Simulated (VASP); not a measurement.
Wanted: the native input for a VASP 6.6.1 run.

```
Task                   : single point
Functional             : PBEsol
Potentials or basis    : VASP PAW PBE potentials, release 64 (C_h, O_h)
Cutoff                 : 1000 eV
k mesh                 : 1 × 1 × 1
Occupations            : fermi-dirac, width 0.05 eV
Spin                   : no spin polarisation
Dipole correction      : no
Further INCAR settings : LREAL = Auto; ALGO = Normal; EDIFF = 1e-06; NBANDS = 101
```

The structure of CO2 lies in POSCAR:

```
CO2
1.0
    8.7065880000      0.0000000000      0.0000000000
    0.0000000000      8.7065880000      0.0000000000
    0.0000000000      0.0000000000      8.7065880000
C O
10 20
Direct
    0.0876347887      0.1179451698      0.4657737336
   -0.0323662955      0.3273383328      0.1268924176
    0.5729224812      0.0609538432      0.1860200575
    0.9025004973      0.7028700566      0.7631232809
    0.3526295261      0.1276045220     -0.1639448197
    0.7826372398      0.3239386083      0.7206037543
    0.5792854790      0.7066373188      0.4939133447
    0.9388982228      0.8012553253      0.1615213675
    0.4916277191      0.6305340278      1.0456220049
    0.1674823708      0.5859241301      0.3858227816
    0.0123240011      0.1707672397      0.5637684935
    0.1477272153      0.0645143654      0.3600836516
   -0.1184735054      0.2611011340      0.2067399996
    0.0606552188      0.3930127393      0.0546712443
    0.5920229601      0.1234582365      0.3020241684
    0.5598289479     -0.0063859689      0.0720259188
    0.8374463108      0.6163378812      0.8476454841
    0.9563332961      0.7966840742      0.6805421366
    0.2939268517      0.1756600864     -0.0515242021
    0.4107004948      0.0759310076     -0.2734940484
    0.8124996841      0.2520849729      0.8335871641
    0.7506614531      0.4019944437      0.6142015678
    0.6331986767      0.7964313920      0.4105052404
    0.5126807424      0.6239413189      0.5750358234
    0.9198207151      0.7059481854      0.2549219051
    0.9381861184      0.8891887385      0.0578068010
    0.6090790101      0.6547111222      1.1089533581
    0.3858572382      0.6017052834      0.9694957428
    0.2520734873      0.6719968833      0.3308643983
    0.0798016399      0.5005175391      0.4400116326
```

These files were run (other wordings do the same):

INCAR

```
SYSTEM = CO2
PREC     = Accurate       ! precision mode
ENCUT    = 1000           ! plane-wave cutoff, eV
EDIFF    = 1E-6           ! SCF threshold, eV
ISMEAR   = -1             ! smearing method
SIGMA    = 0.05           ! smearing width, eV
LREAL    = Auto         
LASPH    = .True.         ! aspherical terms in the spheres
NELM     = 120            ! most SCF steps
ALGO     = Normal         ! electronic algorithm
ISIF     = 2              ! what is computed and relaxed
LWAVE    = .False.        ! write WAVECAR
LCHARG   = .False.        ! write CHGCAR
GGA      = PS             ! functional
NBANDS   = 101            ! bands
GGA_COMPAT= .False.
```

KPOINTS

```
regular mesh
0
Gamma
  1 1 1
  0 0 0
```

Potentials or basis: VASP PAW PBE potentials, release 64 (C_h, O_h).

Command:

```console
$ cat potpaw_PBE.64/C_h/POTCAR potpaw_PBE.64/O_h/POTCAR > POTCAR
$ mpirun -np 1 vasp_gam > vasp.out
```

Results of the run:

```
Pressure      : -0.4 GPa
Largest force : 2.549 eV/Å
```

Caveat: the k points lie up to 0.72 Å⁻¹ apart; the atoms stand as in a frame of molecular dynamics; the PAW data sets were made with another functional, which shifts forces and pressure a little.

It took 6.3 min on 1 thread of Intel(R) Xeon(R) Platinum 8259CL CPU @ 2.50GHz (Skylake/Cascade Lake), with other jobs on the host, peak memory 1.2 GiB.
